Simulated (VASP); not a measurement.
Here is a VASP 6.6.1 calculation.

Contents of INCAR:

```
ALGO     = Normal         # electronic algorithm
EDIFF    = 1E-6           # SCF threshold, eV
ENCUT    = 520            # plane-wave cutoff, eV
GGA      = PE             # functional
ISIF     = 2              # what is computed and relaxed
ISMEAR   = 0              # smearing method
IVDW     = 12             # dispersion correction
LASPH    = True           # aspherical terms in the spheres
LCHARG   = False          # write CHGCAR
LREAL    = False          # projectors in reciprocal space
LWAVE    = False          # write WAVECAR
NBANDS   = 14             # bands
NELM     = 100            # most SCF steps
PREC     = Accurate       # precision mode
SIGMA    = 0.1            # smearing width, eV
```

Contents of KPOINTS:

```
k-points
0
Gamma
  18 18 6
```

The input POSCAR:

```
Al
1.0
    2.8144222649      0.0000000000      0.0000000000
   -1.4072111325      2.4373611784      0.0000000000
    0.0000000000      0.0000000000      9.2410470711
Al
4
Direct
    0.0000000000      0.0000000000      0.0000000000
    0.3333333333      0.6666666667      0.2500000000
    0.0000000000      0.0000000000      0.5000000000
    0.6666666667      0.3333333333      0.7500000000
```

Potentials or basis: VASP PAW PBE potentials, release 64 (Al).

The run is started by

```bash
$ cat potpaw_PBE.64/Al/POTCAR > POTCAR
$ mpirun -np 1 vasp_std > vasp.out
```

(1) Predict the pressure.

(2) Predict the dispersion energy per atom.

(3) Predict the band gap on the k mesh.

Answers

(1) 0.0 GPa.

(2) -0.351 eV.

(3) zero (bands 6 and 7 overlap by 5.51 eV).

The PBE+D3(BJ) single point behind this (4 atoms in its input) took 30 s of wall time on one MPI rank of Intel Xeon 6975P-C (Granite Rapids). The host was shared with other jobs, which can slow a run.
